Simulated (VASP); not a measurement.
# CdSiN2 (R3m) in VASP: single point with PBE

Aim: the single point of CdSiN2 with PBE.

All numbers are computed with VASP 6.6.1; they aren't measurements. Logs are shortened: lines on timing, memory, paths and dates and some standing lists are left out, and cuts for length are marked.

## 1. The cell of the first run

Symmetry: R3m, No. 160, trigonal system. Conventional cell: a = 3.128 Å, b = 3.128 Å, c = 17.175 Å, α = 90.00°, β = 90.00°, γ = 120.00°. Cd (site symmetry 3m) has 4 N at 2.15 to 2.30 Å within 2.8 Å. Si (site symmetry 3m) has 4 N at 1.62 to 1.92 Å within 2.2 Å. Within 2.2 Å of N (site symmetry 3m) lie 1 Si at 1.62 Å and 3 Cd at 2.15 Å. Within 2.5 Å of N (site symmetry 3m) lie 3 Si at 1.92 Å and 1 Cd at 2.30 Å.

## 2. Single point, PBE

Input file INCAR:

```
SYSTEM = CdSiN2
  PREC = Accurate
  ENCUT = 700
  EDIFF = 1E-6
  ISMEAR = -1
  SIGMA = 0.02
  LREAL = .False.
  LASPH = .True.
  NELM = 120
  ALGO = Normal
  ISIF = 2
  LWAVE = .False.
  LCHARG = .False.
  GGA = PE
  NBANDS = 25
  GGA_COMPAT = .False.
```

Input file KPOINTS:

```
regular mesh
0
Gamma
  10 10 10
  0 0 0
```

Input file POSCAR:

```
CdSiN2
1.0
    1.5639065609      0.9029218739      5.7250019171
   -1.5639065609      0.9029218739      5.7250019171
    0.0000000000     -1.8058437479      5.7250019171
Cd Si N
1 1 2
Direct
    0.9967035430     -0.0032964570     -0.0032964570
    0.4923137606      0.4923137606      0.4923137606
    0.3979882779      0.3979882779      0.3979882779
    0.8629944185      0.8629944185      0.8629944185
```

Potentials or basis: VASP PAW PBE potentials, release 64 (Cd_sv_GW, Si, N).

On the command line:

```console
$ cat potpaw_PBE.64/Cd_sv_GW/POTCAR potpaw_PBE.64/Si/POTCAR potpaw_PBE.64/N/POTCAR > POTCAR
$ mpirun -np 1 vasp_std > vasp.out
```

OUTCAR:

```text
SYSTEM = CdSiN2
   PREC = Accurate
   ENCUT = 700
   EDIFF = 1E-6
   ISMEAR = -1
   LREAL = .False.
   LASPH = .True.
   NELM = 120
   ISIF = 2
   GGA = PE

 ion  position               nearest neighbor table
   1  0.997  0.997  0.997-   3 2.15   3 2.15   3 2.15
   2  0.492  0.492  0.492-   3 1.62   4 1.92   4 1.92   4 1.92
   3  0.398  0.398  0.398-   2 1.62   1 2.15   1 2.15   1 2.15
   4  0.863  0.863  0.863-   2 1.92   2 1.92   2 1.92

  LATTYP: Found a trigonal (rhomboedric) cell.
 ALAT       =     6.0030591029
 COS(alpha) =     0.8642604639

  Lattice vectors:

 A1 = (   1.5639065609,   0.9029218739,   5.7250019171)
 A2 = (  -1.5639065609,   0.9029218739,   5.7250019171)
 A3 = (   0.0000000000,  -1.8058437479,   5.7250019171)

Analysis of symmetry for initial positions (statically):
=====================================================================
 Subroutine PRICEL returns:
 Original cell was already a primitive cell.

 Routine SETGRP: Setting up the symmetry group for a
 trigonal (rhombohedral) supercell.

 Subroutine GETGRP returns: Found  6 space group operations
 (whereof  6 operations were pure point group operations)
 out of a pool of 12 trial point group operations.

The static configuration has the point symmetry C_3v.

Analysis of symmetry for dynamics (positions and initial velocities):
=====================================================================
 Subroutine PRICEL returns:
 Original cell was already a primitive cell.

 Routine SETGRP: Setting up the symmetry group for a
 trigonal (rhombohedral) supercell.

 Subroutine GETGRP returns: Found  6 space group operations
 (whereof  6 operations were pure point group operations)
 out of a pool of 12 trial point group operations.

The dynamic configuration has the point symmetry C_3v.

 Subroutine INISYM returns: Found  6 space group operations
 (whereof  6 operations are pure point group operations),
 and found     1 'primitive' translations

----------------------------------------------------------------------------------------

                                     Primitive cell

  volume of cell :      48.5052

  direct lattice vectors                    reciprocal lattice vectors
     1.563906561  0.902921874  5.725001917     0.319712195  0.184585922  0.058224144
    -1.563906561  0.902921874  5.725001917    -0.319712195  0.184585922  0.058224144
     0.000000000 -1.805843748  5.725001917     0.000000000 -0.369171844  0.058224144

  length of vectors
     6.003059103  6.003059103  6.003059103     0.373735068  0.373735068  0.373735068

  position of ions in fractional coordinates (direct lattice)
     0.996703543  0.996703543  0.996703543
     0.492313761  0.492313761  0.492313761
     0.397988278  0.397988278  0.397988278
     0.862994419  0.862994419  0.862994419

  ion indices of the primitive-cell ions
   primitive index   ion index
                 1           1
                 2           2
                 3           3
                 4           4

----------------------------------------------------------------------------------------

 KPOINTS: regular mesh

Automatic generation of k-mesh.
 Grid dimensions read from file:
 generate k-points for:   10   10   10

 Generating k-lattice:

  Cartesian coordinates                     Fractional coordinates (reciprocal lattice)
     0.031971220  0.018458592  0.005822414     0.100000000 -0.000000000  0.000000000
    -0.031971220  0.018458592  0.005822414    -0.000000000  0.100000000  0.000000000
     0.000000000 -0.036917184  0.005822414     0.000000000  0.000000000  0.100000000

  Length of vectors
     0.037373507  0.037373507  0.037373507

  Shift w.r.t. Gamma in fractional coordinates (k-lattice)
     0.000000000  0.000000000  0.000000000

 Subroutine IBZKPT returns following result:
 ===========================================

 Found    116 irreducible k-points:

 Following reciprocal coordinates:
            Coordinates               Weight
  0.000000  0.000000  0.000000      1.000000
  0.100000  0.000000  0.000000      6.000000
  0.200000  0.000000  0.000000      6.000000
  0.300000 -0.000000  0.000000      6.000000
  0.400000 -0.000000  0.000000      6.000000
  0.500000 -0.000000 -0.000000      3.000000
[... 16 lines left out ...]
  0.300000  0.300000  0.000000      6.000000
  0.400000  0.300000  0.000000     12.000000
 [... further k-points ...]
   k-points           NKPTS =    116   k-points in BZ     NKDIM =    116   number of bands    NBANDS=     25
   number of dos      NEDOS =    301   number of ions     NIONS =      4
   total plane-waves  NPLWV = 157464
   dimension x,y,z NGX =    54 NGY =   54 NGZ =   54
   dimension x,y,z NGXF=   108 NGYF=  108 NGZF=  108
   ions per type =               1   1   2
   NGX,Y,Z   is equivalent  to a cutoff of  14.95, 14.95, 14.95 a.u.
   NGXF,Y,Z  is equivalent  to a cutoff of  29.91, 29.91, 29.91 a.u.
 SYSTEM =  CdSiN2
   PREC   = accura    normal or accurate (medium, high low for compatibility)
   ISTART =      0    job   : 0-new  1-cont  2-samecut
   ICHARG =      2    charge: 1-file 2-atom 10-const
   ISPIN  =      1    spin polarized calculation?
   LNONCOLLINEAR =      F non collinear calculations
   LSORBIT =      F    spin-orbit coupling
   LASPH  =      T    aspherical Exc in radial PAW
   ENCUT  =  700.0 eV  51.45 Ry    7.17 a.u.  12.95 12.95 12.95*2*pi/ulx,y,z
   NELM   =    120;   NELMIN=  2; NELMDL= -5     # of ELM steps
   EDIFF  = 0.1E-05   stopping-criterion for ELM
   LREAL  =      F    real-space projection
   EDIFFG = 0.1E-04   stopping-criterion for IOM
   NSW    =      0    number of steps for IOM
   IBRION =     -1    ionic relax: 0-MD 1-quasi-New 2-CG
   NFREE  =      0    steps in history (QN), initial steepest desc. (CG)
   ISIF   =      2    stress and relaxation
   ISYM   =      2    0-nonsym 1-usesym 2-fastsym
   POTIM  = 0.5000    time-step for ionic-motion
   TEBEG  =    0.0;   TEEND  =   0.0 temperature during run
   PSTRESS=    0.0 pullay stress
   NELECT =      34.0000    total number of electrons
   NUPDOWN=      -1.0000    fix difference up-down
   EMIN   =  10.00;   EMAX   =-10.00  energy-range for DOS
   EFERMI =   0.00;   METHOD = LEGACY
   ISMEAR =    -1;   SIGMA  =   0.02  broadening in eV -4-tet -1-fermi 0-gaus
   EFERMI_NEDOS =   21; number of points for ismear=-14 and -15
   IALGO  =     38    algorithm
   IMIX   =      4    mixing-type and parameters
     AMIX     =   0.40;   BMIX     =  1.00
     AMIX_MAG =   1.60;   BMIX_MAG =  1.00
  volume/ion in A,a.u.               =      12.13        81.83
  Fermi-wavevector in a.u.,A,eV,Ry     =   1.454248  2.748130 28.774113  2.114838
  Thomas-Fermi vector in A             =   2.571421
   LORBIT       =      0    0 simple, 1 ext, 2 COOP (PROOUT), +10 PAW based schemes
   GGA     = PE    functional components
   LHFCALC =     F    Hartree Fock is set to
   AEXX    =    0.0000 exact exchange contribution
   IVDW    =     0    specifies the selected vdW correction
   LEPSILON=     F    determine dielectric tensor
   LRPA    =     F    only Hartree local field effects (RPA)
 non-spin polarized calculation
  energy-cutoff  :      700.00
  volume of cell :       48.51
 maximum number of plane-waves:      2070
 NGX is ok and might be reduce to    54
   NGX = 25   NGY = 25   NGZ = 25

 number of electron      33.9999997 magnetization

 Free energy of the ion-electron system (eV)
  ---------------------------------------------------
  ext. energy  EPLUGINS =         0.00000000
  ---------------------------------------------------
  free energy    TOTEN  =       -23.22236248 eV

  energy without entropy =      -23.22197439  energy(sigma->0) =      -23.22216844

 E-fermi :   7.3959     XC(G=0): -11.4062

 val. band max:        7.3782140211   @ k =   0.0000   0.0000   0.0000
 cond. band min:       7.6161680622   @ k =   0.2000   0.2000   0.2000
 fundamental gap:      0.2379540412
 Fermi energy:         7.3958885403

 k-point     1 :       0.0000    0.0000    0.0000
  band No.  band energies     occupation
      1     -94.5853      2.00000
      2     -55.6637      2.00000
      3     -55.6637      2.00000
      4     -55.6129      2.00000
      5     -10.6727      2.00000
      6      -7.4777      2.00000
[... 17 lines left out ...]
     24      19.7199      0.00000
     25      19.7200      0.00000

 k-point     2 :       0.1000    0.0000    0.0000
  band No.  band energies     occupation
      1     -94.5851      2.00000
      2     -55.6665      2.00000
      3     -55.6645      2.00000
      4     -55.6126      2.00000
      5     -10.5433      2.00000
      6      -7.4304      2.00000
[... 17 lines left out ...]
     24      18.9602      0.00000
     25      19.5742      0.00000

 k-point     3 :       0.2000    0.0000    0.0000
  band No.  band energies     occupation
      1     -94.5846      2.00000
      2     -55.6739      2.00000
      3     -55.6664      2.00000
      4     -55.6117      2.00000
      5     -10.1717      2.00000
      6      -7.3146      2.00000
[... 17 lines left out ...]
     24      18.0182      0.00000
     25      19.4096      0.00000

 k-point     4 :       0.3000   -0.0000    0.0000
  band No.  band energies     occupation
      1     -94.5840      2.00000
      2     -55.6830      2.00000
      3     -55.6688      2.00000
      4     -55.6107      2.00000
      5      -9.6175      2.00000
      6      -7.2043      2.00000
[... 17 lines left out ...]
     24      17.8470      0.00000
     25      18.7084      0.00000

 k-point     5 :       0.4000   -0.0000    0.0000
  band No.  band energies     occupation
      1     -94.5836      2.00000
      2     -55.6904      2.00000
      3     -55.6707      2.00000
      4     -55.6099      2.00000
      5      -9.0278      2.00000
      6      -7.1877      2.00000
[... 17 lines left out ...]
     24      17.4143      0.00000
     25      18.4427      0.00000

 k-point     6 :       0.5000   -0.0000   -0.0000
  band No.  band energies     occupation
      1     -94.5834      2.00000
      2     -55.6932      2.00000
      3     -55.6714      2.00000
      4     -55.6096      2.00000
      5      -8.7331      2.00000
      6      -7.2291      2.00000
[... 17 lines left out ...]
     24      17.1703      0.00000
     25      18.4822      0.00000
[... 393 lines left out ...]
 k-point    21 :      -0.3000    0.2000   -0.0000
  band No.  band energies     occupation
      1     -94.5834      2.00000
      2     -55.6885      2.00000
      3     -55.6761      2.00000
      4     -55.6096      2.00000
      5      -8.8097      2.00000
      6      -7.1482      2.00000
[... 17 lines left out ...]
     24      17.6790      0.00000
     25      18.1724      0.00000

 k-point    22 :      -0.2000    0.2000    0.0000
  band No.  band energies     occupation
      1     -94.5838      2.00000
      2     -55.6847      2.00000
      3     -55.6725      2.00000
      4     -55.6102      2.00000
      5      -9.3315      2.00000
      6      -7.1434      2.00000
[... 17 lines left out ...]
     24      17.8632      0.00000
     25      18.1853      0.00000

 k-point    23 :       0.3000    0.3000    0.0000
  band No.  band energies     occupation
      1     -94.5841      2.00000
      2     -55.6830      2.00000
      3     -55.6688      2.00000
      4     -55.6107      2.00000
      5      -9.6089      2.00000
      6      -7.2127      2.00000
[... 17 lines left out ...]
     24      17.8080      0.00000
     25      18.6343      0.00000

 k-point    24 :       0.4000    0.3000    0.0000
  band No.  band energies     occupation
      1     -94.5837      2.00000
      2     -55.6869      2.00000
      3     -55.6713      2.00000
      4     -55.6101      2.00000
      5      -9.2362      2.00000
      6      -7.1697      2.00000
[... 17 lines left out ...]
     24      17.6779      0.00000
     25      18.8662      0.00000

 [... further k-points ...]
[... 5 lines left out ...]
  --------------------------------------------------------------------------------------
  -------------------------------------------------------------------------------------
  Total        1.1896228      1.1896228      1.6997529      0.0000000     -0.0000000      0.0000000
  in kB       39.2945209     39.2945209     56.1446657      0.0000000     -0.0000000      0.0000000
  external PRESSURE =      44.9112358 kB  Pullay stress =       0.0000000 kB

 VOLUME and BASIS-vectors are now :
 -----------------------------------------------------------------------------
  energy-cutoff  :      700.00
  volume of cell :       48.51
      direct lattice vectors                 reciprocal lattice vectors
     1.563906561  0.902921874  5.725001917     0.319712195  0.184585922  0.058224144
    -1.563906561  0.902921874  5.725001917    -0.319712195  0.184585922  0.058224144
     0.000000000 -1.805843748  5.725001917     0.000000000 -0.369171844  0.058224144

 POSITION                                       TOTAL-FORCE (eV/Angst)
 -----------------------------------------------------------------------------------
      0.00000     -0.00000     17.11839         0.000000      0.000000     -0.143703
      0.00000     -0.00000      8.45549         0.000000     -0.000000      0.408178
      0.00000     -0.00000      6.83545         0.000000      0.000000     -0.322965
      0.00000     -0.00000     14.82193         0.000000     -0.000000      0.058489
 -----------------------------------------------------------------------------------
    total drift:                               -0.000000     -0.000000     -0.000061

  FREE ENERGIE OF THE ION-ELECTRON SYSTEM (eV)
  ---------------------------------------------------
  free  energy   TOTEN  =       -23.2223624804 eV

  energy  without entropy=      -23.2219743937  energy(sigma->0) =      -23.22216844
```

Wall time 13 min (1 thread of AMD EPYC 7R13 (Zen 3), shared host); peak memory 0.55 GiB.

Results:

| Quantity | Value |
| --- | --- |
| Free energy | -23.2224 eV |
| Pressure | 4.5 GPa |
| Largest force | 0.408 eV/Å |
| Band gap on the k mesh | zero (bands 17 and 18 overlap by 0.01 eV) |

Forces on the atoms (eV/Å):
```
Cd   0.000  0.000 -0.144
Si   0.000  0.000  0.408
N    0.000  0.000 -0.323
N    0.000  0.000  0.058
```

Stress tensor (GPa, compression positive):
```
3.93 0.00 0.00
0.00 3.93 0.00
0.00 0.00 5.61
```

Levels at points of the mesh, in eV from the Fermi level:
| k point | band 14 | band 15 | band 16 | band 17 | band 18 | band 19 | band 20 | band 21 |
| --- | --- | --- | --- | --- | --- | --- | --- | --- |
| (0.00, 0.00, 0.00) | -4.11 | -2.66 | -0.35 | -0.02 | -0.02 | 2.72 | 6.36 | 6.36 |
| (0.50, 0.00, 0.00) | -5.15 | -4.41 | -3.48 | -0.93 | 1.81 | 4.29 | 5.33 | 6.21 |
| (0.50, 0.50, 0.00) | -5.10 | -3.68 | -2.62 | -0.64 | 1.15 | 3.05 | 4.64 | 6.99 |
| (0.50, 0.50, 0.50) | -4.07 | -4.07 | -0.10 | -0.10 | 1.12 | 2.34 | 6.04 | 6.34 |

Caveat: the cell stands under pressure; semilocal functionals underestimate gaps, and a narrow one can read as zero.

The gap in the log of VASP goes by the Fermi energy; the results here count the filled bands.